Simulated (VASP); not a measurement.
Crystal: Si3Ge2.

```
Si Ge
1.0
     3.85599    0.00000    0.00000
    -1.92800    3.33939    0.00000
     0.00000    0.00000    5.99567
Si Ge
3 2
Direct
  0.66667 0.33333 0.35411
  0.33333 0.66667 0.64589
  0.00000 0.00000 0.00000
  0.66667 0.33333 0.75376
  0.33333 0.66667 0.24624
```

The cell was generated, and may not be a known phase.

| Property | Result |
| --- | --- |
| Program | VASP 6.6.1 |
| Task | relaxation of cell and atoms |
| Functional | PBE |
| Potentials or basis | VASP PAW PBE potentials, release 64 (Si, Ge_d) |
| Cutoff | 500 eV |
| k mesh | 5 × 5 × 3 |
| Occupations | gaussian, width 0.2 eV |
| Spin | no spin polarisation |

At the start: pressure 24.5 GPa; volume 15.44 Å³/atom.

How do energy, volume and symmetry change on relaxing?

Over 30 steps the energy falls by 485.6 meV/atom and the volume is 18.56 Å³/atom (+20.2 %); space group P-3m1 (No. 164, to 0.1 Å) before and after.

Step by step:
```
step  energy change (eV)  largest force (eV/Å)  pressure (GPa)  volume (Å³)
   1              0.0000                2.2890           24.53        77.20
   2             -1.2270                0.1842           -5.72       106.73
   3             -1.4075                0.4466           -0.44        96.84
   4             -1.4076                0.4255           -0.74        97.26
   5             -1.4703                0.3546           -0.78        96.68
   6             -1.6400                0.6596            0.01        94.74
   7             -1.7652                0.9894            2.81        90.06
   8             -1.7975                0.9215            1.70        90.78
   9             -1.8103                0.8904            0.68        91.43
  10             -1.8321                0.8956           -1.21        92.69
  11             -1.8700                0.7470           -4.26        95.07
  12             -1.8698                0.7967           -3.31        94.20
  13             -1.9345                0.7798           -3.20        93.38
  14             -2.0087                0.7168           -2.57        91.78
  15             -2.0878                0.7107           -0.59        89.69
  16             -2.1508                0.5752            3.88        85.79
  17             -2.2129                0.4484            3.74        86.05
  18             -2.2925                0.1475            3.99        86.73
  19             -2.2976                0.1119            4.15        86.86
  20             -2.3498                0.0950            0.83        90.04
  21             -2.3533                0.1596           -0.20        91.17
  22             -2.3607                0.1723           -0.21        91.34
  23             -2.3837                0.2192           -0.25        91.84
  24             -2.3926                0.4198           -0.42        92.74
  25             -2.3999                0.3375           -0.38        92.32
  26             -2.4004                0.3551           -0.40        92.41
  27             -2.4078                0.3150           -0.04        92.21
  28             -2.4107                0.2628            0.38        91.99
  29             -2.4215                0.1436            0.31        92.31
  30             -2.4279                0.0557            0.25        92.81
```

Final structure:
```
Si Ge
1.0
     3.74998    0.00000    0.00000
    -1.87499    3.24757    0.00000
     0.00000    0.00000    7.62095
Si Ge
3 2
Direct
  0.66667 0.33333 0.43075
  0.33333 0.66667 0.56925
  0.00000 0.00000 0.00000
  0.66667 0.33333 0.81975
  0.33333 0.66667 0.18025
```

Caveat: the k points lie up to 0.39 Å⁻¹ apart in the final cell, too coarse for converged energies and pressures of a metal; the volume moved by over 15 % at a fixed basis, so the end points are rough; the relaxation stopped at a loose force limit of 0.08 eV/Å, so its end isn't a converged minimum.

Timing: the PBE cell relaxation behind this (5 atoms in its input) took 12 min of wall time on one MPI rank of Intel Xeon 8481C. Launch command: `mpirun -np 1 vasp_std > vasp.out`. The host was shared with other jobs, which can slow a run.
